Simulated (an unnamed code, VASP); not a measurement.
## AlN: VASP beside the unnamed code

```
Al N
1.0
     2.20159   -2.20159    0.00000
     2.20159    0.00000   -2.20159
    11.74194    7.33855    7.33855
Al N
6 6
Direct
  0.73612 0.73612 0.39580
  0.18057 0.18057 0.22913
  0.29167 0.29167 0.56247
  0.40277 0.40277 0.89580
  0.84722 0.84722 0.72913
  0.62502 0.62502 0.06247
  0.37501 0.37501 0.43747
  0.81946 0.81946 0.27080
  0.93056 0.93056 0.60413
  0.04166 0.04166 0.93747
  0.48611 0.48611 0.77080
  0.26391 0.26391 0.10413
```

Alike in both runs: task single point; functional PBE; k mesh 8 × 8 × 2; occupations gaussian, width 0.05 eV; no spin polarisation.

|  | VASP | unnamed code |
| --- | --- | --- |
| version | VASP 6.6.1 | unnamed code |
| potentials or method | VASP PAW PBE potentials, release 64 (Al, N) | scalar-relativistic, plane waves, PAW |
| plane-wave cutoff (eV) | 520 | 420 |
| valence electrons in the cell | 48 | 48 |

|  | VASP | unnamed code | unnamed code less VASP |
| --- | --- | --- | --- |
| gap on the k mesh at the Fermi level (eV) | 3.33 | 3.34 | +0.006 |
| least direct gap on the mesh (eV) | 3.54 | 3.53 | -0.007 |
| pressure (GPa) | -2.5 | -2.2 | +0.26 |
| traceless stress, the component that is largest in VASP (GPa) | 0.74 | 0.74 | +0.003 |
| rms of the force components (eV/Å) | 0.163 | 0.167 | +0.0036 |

Atom by atom the forces differ by 0.004 eV/Å (rms over components). With one functional, cell and mesh, what is left measures potentials, basis and numerics.

Time and hardware:

- unnamed code: 10 s of wall time on 2 threads of an Arm Neoverse V2, started by `dft run input.yaml --threads 2 --pin off --max-ram 5120MiB --backend cpu --events-out ev --progress --plain --runs-dir out`.

Each run was timed once on a host shared with other jobs, which can slow it. A run may also have computed things that aren't shown. The unnamed code was a development build. These times show the scale of the cost.
